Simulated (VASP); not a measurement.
# PbS5 (F-43m) in VASP: a series of runs

PbS5 is run at these levels: PBE; tasks: single point, relaxation of cell and atoms.

Everything below comes from runs of VASP 6.6.1. Logs are shortened: lines on timing, memory, paths and dates and some standing lists are left out, and cuts for length are marked.

**1. The cell of the first run**

The structure is cubic, space group F-43m (No. 216). Conventional cell: a = 9.644 Å, b = 9.644 Å, c = 9.644 Å, α = 90.00°, β = 90.00°, γ = 90.00°. Pb (site symmetry -43m) has 4 S at 2.65 Å within 3.5 Å. S (site symmetry 3m) has 3 S at 2.50 Å and 1 Pb at 2.65 Å within 3.3 Å. Within 5.4 Å of S (site symmetry -43m) lie 12 S at 4.13 Å and 4 Pb at 4.18 Å.

The cell was generated, and may not be a known phase.

**2. Single point, PBE**

Contents of INCAR:

```
PREC = Accurate
ENCUT = 520
EDIFF = 1E-6
ISMEAR = 0
SIGMA = 0.1
LREAL = F
LASPH = T
NELM = 100
ALGO = Normal
ISIF = 2
LWAVE = F
LCHARG = F
GGA = PE
NBANDS = 31
```

Contents of KPOINTS:

```
regular mesh
0
Gamma
  8 8 8
```

Contents of POSCAR:

```
PbS5
1.0
    0.0000000000      4.8218139412      4.8218139412
    4.8218139412      0.0000000000      4.8218139412
    4.8218139412      4.8218139412      0.0000000000
Pb S
1 5
Direct
    0.5000000000      0.5000000000      0.5000000000
    0.6583664051      0.0249007848      0.6583664051
    0.6583664051      0.6583664051      0.6583664051
    0.0249007848      0.6583664051      0.6583664051
    0.6583664051      0.6583664051      0.0249007848
    0.2500000000      0.2500000000      0.2500000000
```

Potentials or basis: VASP PAW PBE potentials, release 64 (Pb_d, S).

Command:

```sh
cat potpaw_PBE.64/Pb_d/POTCAR potpaw_PBE.64/S/POTCAR > POTCAR
mpirun -np 1 vasp_std > vasp.out
```

OUTCAR:

```text
PREC = Accurate
   ENCUT = 520
   EDIFF = 1E-6
   ISMEAR = 0
   LREAL = F
   LASPH = T
   NELM = 100
   ISIF = 2
   GGA = PE

 ion  position               nearest neighbor table
   1  0.500  0.500  0.500-   2 2.65   4 2.65   5 2.65   3 2.65
   2  0.658  0.025  0.658-   3 2.50   4 2.50   5 2.50   1 2.65
   3  0.658  0.658  0.658-   2 2.50   4 2.50   5 2.50   1 2.65
   4  0.025  0.658  0.658-   2 2.50   3 2.50   5 2.50   1 2.65
   5  0.658  0.658  0.025-   2 2.50   3 2.50   4 2.50   1 2.65
   6  0.250  0.250  0.250-

  LATTYP: Found a face centered cubic cell.
 ALAT       =     9.6436278824

  Lattice vectors:

 A1 = (   0.0000000000,   4.8218139412,   4.8218139412)
 A2 = (   4.8218139412,   0.0000000000,   4.8218139412)
 A3 = (   4.8218139412,   4.8218139412,   0.0000000000)

Analysis of symmetry for initial positions (statically):
=====================================================================
 Subroutine PRICEL returns:
 Original cell was already a primitive cell.

 Routine SETGRP: Setting up the symmetry group for a
 face centered cubic supercell.

 Subroutine GETGRP returns: Found 24 space group operations
 (whereof 24 operations were pure point group operations)
 out of a pool of 48 trial point group operations.

The static configuration has the point symmetry T_d .

Analysis of symmetry for dynamics (positions and initial velocities):
=====================================================================
 Subroutine PRICEL returns:
 Original cell was already a primitive cell.

 Routine SETGRP: Setting up the symmetry group for a
 face centered cubic supercell.

 Subroutine GETGRP returns: Found 24 space group operations
 (whereof 24 operations were pure point group operations)
 out of a pool of 48 trial point group operations.

The dynamic configuration has the point symmetry T_d .

 Subroutine INISYM returns: Found 24 space group operations
 (whereof 24 operations are pure point group operations),
 and found     1 'primitive' translations

----------------------------------------------------------------------------------------

                                     Primitive cell

  volume of cell :     224.2133

  direct lattice vectors                    reciprocal lattice vectors
     0.000000000  4.821813941  4.821813941    -0.103695415  0.103695415  0.103695415
     4.821813941  0.000000000  4.821813941     0.103695415 -0.103695415  0.103695415
     4.821813941  4.821813941  0.000000000     0.103695415  0.103695415 -0.103695415

  length of vectors
     6.819074671  6.819074671  6.819074671     0.179605728  0.179605728  0.179605728

  position of ions in fractional coordinates (direct lattice)
     0.500000000  0.500000000  0.500000000
     0.658366405  0.024900785  0.658366405
     0.658366405  0.658366405  0.658366405
     0.024900785  0.658366405  0.658366405
     0.658366405  0.658366405  0.024900785
     0.250000000  0.250000000  0.250000000

  ion indices of the primitive-cell ions
   primitive index   ion index
                 1           1
                 2           2
                 3           3
                 4           4
                 5           5
                 6           6

----------------------------------------------------------------------------------------

 KPOINTS: regular mesh

Automatic generation of k-mesh.
 Grid dimensions read from file:
 generate k-points for:    8    8    8

 Generating k-lattice:

  Cartesian coordinates                     Fractional coordinates (reciprocal lattice)
    -0.012961927  0.012961927  0.012961927     0.125000000  0.000000000  0.000000000
     0.012961927 -0.012961927  0.012961927     0.000000000  0.125000000  0.000000000
     0.012961927  0.012961927 -0.012961927     0.000000000  0.000000000  0.125000000

  Length of vectors
     0.022450716  0.022450716  0.022450716

  Shift w.r.t. Gamma in fractional coordinates (k-lattice)
     0.000000000  0.000000000  0.000000000

 Subroutine IBZKPT returns following result:
 ===========================================

 Found     29 irreducible k-points:

 Following reciprocal coordinates:
            Coordinates               Weight
  0.000000  0.000000  0.000000      1.000000
  0.125000  0.000000  0.000000      8.000000
  0.250000  0.000000  0.000000      8.000000
  0.375000  0.000000  0.000000      8.000000
  0.500000  0.000000  0.000000      4.000000
  0.125000  0.125000  0.000000      6.000000
[... 16 lines left out ...]
  0.500000  0.250000  0.125000     48.000000
 -0.375000  0.250000  0.125000     24.000000
 [... further k-points ...]
   k-points           NKPTS =     29   k-points in BZ     NKDIM =     29   number of bands    NBANDS=     31
   number of dos      NEDOS =    301   number of ions     NIONS =      6
   total plane-waves  NPLWV = 157464
   dimension x,y,z NGX =    54 NGY =   54 NGZ =   54
   dimension x,y,z NGXF=   108 NGYF=  108 NGZF=  108
   ions per type =               1   5
   NGX,Y,Z   is equivalent  to a cutoff of  13.16, 13.16, 13.16 a.u.
   NGXF,Y,Z  is equivalent  to a cutoff of  26.33, 26.33, 26.33 a.u.
 SYSTEM =  unknown system
   PREC   = accura    normal or accurate (medium, high low for compatibility)
   ISTART =      0    job   : 0-new  1-cont  2-samecut
   ICHARG =      2    charge: 1-file 2-atom 10-const
   ISPIN  =      1    spin polarized calculation?
   LNONCOLLINEAR =      F non collinear calculations
   LSORBIT =      F    spin-orbit coupling
   LASPH  =      T    aspherical Exc in radial PAW
   ENCUT  =  520.0 eV  38.22 Ry    6.18 a.u.  12.68 12.68 12.68*2*pi/ulx,y,z
   NELM   =    100;   NELMIN=  2; NELMDL= -5     # of ELM steps
   EDIFF  = 0.1E-05   stopping-criterion for ELM
   LREAL  =      F    real-space projection
   EDIFFG = 0.1E-04   stopping-criterion for IOM
   NSW    =      0    number of steps for IOM
   IBRION =     -1    ionic relax: 0-MD 1-quasi-New 2-CG
   NFREE  =      0    steps in history (QN), initial steepest desc. (CG)
   ISIF   =      2    stress and relaxation
   ISYM   =      2    0-nonsym 1-usesym 2-fastsym
   POTIM  = 0.5000    time-step for ionic-motion
   TEBEG  =    0.0;   TEEND  =   0.0 temperature during run
   PSTRESS=    0.0 pullay stress
   NELECT =      44.0000    total number of electrons
   NUPDOWN=      -1.0000    fix difference up-down
   EMIN   =  10.00;   EMAX   =-10.00  energy-range for DOS
   EFERMI =   0.00;   METHOD = LEGACY
   ISMEAR =     0;   SIGMA  =   0.10  broadening in eV -4-tet -1-fermi 0-gaus
   EFERMI_NEDOS =   21; number of points for ismear=-14 and -15
   IALGO  =     38    algorithm
   IMIX   =      4    mixing-type and parameters
     AMIX     =   0.40;   BMIX     =  1.00
     AMIX_MAG =   1.60;   BMIX_MAG =  1.00
  volume/ion in A,a.u.               =      37.37       252.18
  Fermi-wavevector in a.u.,A,eV,Ry     =   0.951346  1.797784 12.314085  0.905060
  Thomas-Fermi vector in A             =   2.079808
   LORBIT       =      0    0 simple, 1 ext, 2 COOP (PROOUT), +10 PAW based schemes
   GGA     = PE    functional components
   LHFCALC =     F    Hartree Fock is set to
   AEXX    =    0.0000 exact exchange contribution
   IVDW    =     0    specifies the selected vdW correction
   LEPSILON=     F    determine dielectric tensor
   LRPA    =     F    only Hartree local field effects (RPA)
 non-spin polarized calculation
 Gauss-broadening in eV      SIGMA  =   0.10
  energy-cutoff  :      520.00
  volume of cell :      224.21
 maximum number of plane-waves:      6065
 NGX is ok and might be reduce to    54

 number of electron      44.0000005 magnetization

 Free energy of the ion-electron system (eV)
  ---------------------------------------------------
  ext. energy  EPLUGINS =         0.00000000
  ---------------------------------------------------
  free energy    TOTEN  =       -16.82115173 eV

  energy without entropy =      -16.72889655  energy(sigma->0) =      -16.77502414

 E-fermi :   0.4217     XC(G=0):  -7.0261

 val. band max:        0.4106726770   @ k =  -0.2500   0.5000   0.2500
 cond. band min:       0.4361630995   @ k =  -0.2500   0.3750   0.1250
 fundamental gap:      0.0254904225
 Fermi energy:         0.4217439826

 k-point     1 :       0.0000    0.0000    0.0000
  band No.  band energies     occupation
      1     -16.3366      2.00000
      2     -16.3366      2.00000
      3     -16.3366      2.00000
      4     -16.2049      2.00000
      5     -16.2049      2.00000
      6     -14.9648      2.00000
[... 23 lines left out ...]
     30       4.9580      0.00000
     31       7.5025      0.00000

 k-point     2 :       0.1250    0.0000    0.0000
  band No.  band energies     occupation
      1     -16.3411      2.00000
      2     -16.3365      2.00000
      3     -16.3365      2.00000
      4     -16.2049      2.00000
      5     -16.2049      2.00000
      6     -14.9430      2.00000
[... 23 lines left out ...]
     30       5.1117      0.00000
     31       7.3551      0.00000

 k-point     3 :       0.2500    0.0000    0.0000
  band No.  band energies     occupation
      1     -16.3516      2.00000
      2     -16.3362      2.00000
      3     -16.3362      2.00000
      4     -16.2049      2.00000
      5     -16.2049      2.00000
      6     -14.8887      2.00000
[... 23 lines left out ...]
     30       5.4749      0.00000
     31       7.0940      0.00000

 k-point     4 :       0.3750    0.0000    0.0000
  band No.  band energies     occupation
      1     -16.3617      2.00000
      2     -16.3359      2.00000
      3     -16.3359      2.00000
      4     -16.2049      2.00000
      5     -16.2049      2.00000
      6     -14.8317      2.00000
[... 635 lines left out ...]
     30       5.7380      0.00000
     31       7.0256      0.00000

 k-point    23 :       0.5000    0.2500    0.1250
  band No.  band energies     occupation
      1     -16.3675      2.00000
      2     -16.3356      2.00000
      3     -16.3353      2.00000
      4     -16.2049      2.00000
      5     -16.2048      2.00000
      6     -14.7993      2.00000
[... 23 lines left out ...]
     30       6.1428      0.00000
     31       7.0533      0.00000

 k-point    24 :      -0.3750    0.2500    0.1250
  band No.  band energies     occupation
      1     -16.3708      2.00000
      2     -16.3354      2.00000
      3     -16.3352      2.00000
      4     -16.2049      2.00000
      5     -16.2048      2.00000
      6     -14.7790      2.00000
[... 23 lines left out ...]
     30       6.4105      0.00000
     31       7.2564      0.00000

 [... further k-points ...]

------------------------ aborting loop because EDIFF is reached ----------------------------------------

  FORCE on cell =-STRESS in cart. coord.  units (eV):
  Direction    XX          YY          ZZ          XY          YZ          ZX
  --------------------------------------------------------------------------------------
  -------------------------------------------------------------------------------------
  Total       -0.0594182     -0.0594182     -0.0594182      0.0000000     -0.0000000     -0.0000000
  in kB       -0.4245890     -0.4245890     -0.4245890      0.0000000     -0.0000000     -0.0000000
  external PRESSURE =      -0.4245890 kB  Pullay stress =       0.0000000 kB

 VOLUME and BASIS-vectors are now :
 -----------------------------------------------------------------------------
  energy-cutoff  :      520.00
  volume of cell :      224.21
      direct lattice vectors                 reciprocal lattice vectors
     0.000000000  4.821813941  4.821813941    -0.103695415  0.103695415  0.103695415
     4.821813941  0.000000000  4.821813941     0.103695415 -0.103695415  0.103695415
     4.821813941  4.821813941  0.000000000     0.103695415  0.103695415 -0.103695415

 POSITION                                       TOTAL-FORCE (eV/Angst)
 -----------------------------------------------------------------------------------
      4.82181      4.82181      4.82181         0.000000      0.000000      0.000000
      3.29459      6.34904      3.29459        -0.016538      0.016538     -0.016538
      6.34904      6.34904      6.34904         0.016538      0.016538      0.016538
      6.34904      3.29459      3.29459         0.016538     -0.016538     -0.016538
      3.29459      3.29459      6.34904        -0.016538     -0.016538      0.016538
      2.41091      2.41091      2.41091         0.000000      0.000000      0.000000
 -----------------------------------------------------------------------------------
    total drift:                               -0.000001     -0.000001     -0.000001

  FREE ENERGIE OF THE ION-ELECTRON SYSTEM (eV)
  ---------------------------------------------------
  free  energy   TOTEN  =       -16.8211517263 eV

  energy  without entropy=      -16.7288965484  energy(sigma->0) =      -16.77502414
```

It took 3.5 min on 1 thread of Intel Xeon 6975P-C (Granite Rapids), shared host; peak memory 0.49 GiB.

Results:

```yaml
Free_energy: -16.8212 eV
Pressure: 0.0 GPa
Largest_force: 0.029 eV/Å
Band_gap_on_the_k_mesh: zero (bands 22 and 23 overlap by 0.22 eV)
```

Forces on the atoms (eV/Å):
```
Pb   0.000  0.000  0.000
S   -0.017  0.017 -0.017
S    0.017  0.017  0.017
S    0.017 -0.017 -0.017
S   -0.017 -0.017  0.017
S    0.000  0.000  0.000
```

Caveat: semilocal functionals underestimate gaps, and a narrow one can read as zero; spin-orbit coupling is left out, which moves the levels of the heavy elements.

**3. Relaxation of cell and atoms, PBE**

This run uses another cell than the first one, of 53.64 Å³/atom.

Contents of INCAR:

```
ALGO = Normal
EDIFF = 1E-6
EDIFFG = -0.04
ENCUT = 600
GGA = PE
IBRION = 2
ISIF = 3
ISMEAR = 0
LASPH = True
LCHARG = False
LREAL = False
LWAVE = False
NELM = 80
NSW = 90
PREC = Accurate
SIGMA = 0.1
```

Contents of KPOINTS:

```
k-points
0
Gamma
  4 4 4
```

Contents of POSCAR:

```
PbS5
1.0
    0.0000000000      5.4391996700      5.4391996700
    5.4391996700      0.0000000000      5.4391996700
    5.4391996700      5.4391996700      0.0000000000
Pb S
1 5
Direct
    0.5000000000      0.5000000000      0.5000000000
    0.3866994700      0.3866994700      0.3866994700
    0.3866994700      0.3866994700      0.8399016000
    0.3866994700      0.8399016000      0.3866994700
    0.8399016000      0.3866994700      0.3866994700
    0.7500000000      0.7500000000      0.7500000000
```

Potentials or basis: VASP PAW PBE potentials, release 64 (Pb_d, S).

Command:

```sh
cat potpaw_PBE.64/Pb_d/POTCAR potpaw_PBE.64/S/POTCAR > POTCAR
mpirun -np 1 vasp_std > vasp.out
```

Run time: 31 min. Hardware: 1 thread of Intel Xeon 6975P-C (Granite Rapids), shared host; peak memory 0.66 GiB.

The run converged. Its results:

- Free energy: -16.8403 eV
- Relaxed volume: 37.50 Å³/atom
- Relaxed cell: a = 6.827 Å, b = 6.827 Å, c = 6.827 Å, α = 60.00°, β = 60.00°, γ = 60.00°
- Space group after relaxing (to 0.1 Å): F-43m (No. 216)
- Pressure after relaxing: -0.1 GPa
- Largest force after relaxing: 0.006 eV/Å
- Band gap on the k mesh: zero (bands 22 and 23 overlap by 0.22 eV)

Forces in eV/Å, atoms in the order of the input:
```
Pb   0.000  0.000  0.000
S   -0.004 -0.004 -0.004
S    0.004  0.004 -0.004
S    0.004 -0.004  0.004
S   -0.004  0.004  0.004
S    0.000  0.000  0.000
```

Final structure:
```
Pb S
1.0
     0.00000    4.82753    4.82753
     4.82753    0.00000    4.82753
     4.82753    4.82753    0.00000
Pb S
1 5
Direct
  0.50000 0.50000 0.50000
  0.34156 0.34156 0.34156
  0.34156 0.34156 0.97531
  0.34156 0.97531 0.34156
  0.97531 0.34156 0.34156
  0.75000 0.75000 0.75000
```

Levels at points of the mesh, in eV from the Fermi level:
```tsv
k point	band 19	band 20	band 21	band 22	band 23	band 24	band 25	band 26
(0.00, 0.00, 0.00)	-0.33	-0.33	0.21	0.21	0.21	0.29	0.29	0.29
(0.50, 0.00, 0.00)	-0.76	-0.28	-0.12	-0.12	0.22	0.31	0.31	0.66
(0.50, 0.50, 0.00)	-1.45	-0.24	-0.14	0.06	0.06	0.29	0.29	1.90
```

Caveat: the volume moved by over 15 % at a fixed basis, so the end points are rough; semilocal functionals underestimate gaps, and a narrow one can read as zero; spin-orbit coupling is left out, which moves the levels of the heavy elements.

[end of part 1 of 2]

The gap in the log of VASP goes by the Fermi energy; the results here count the filled bands.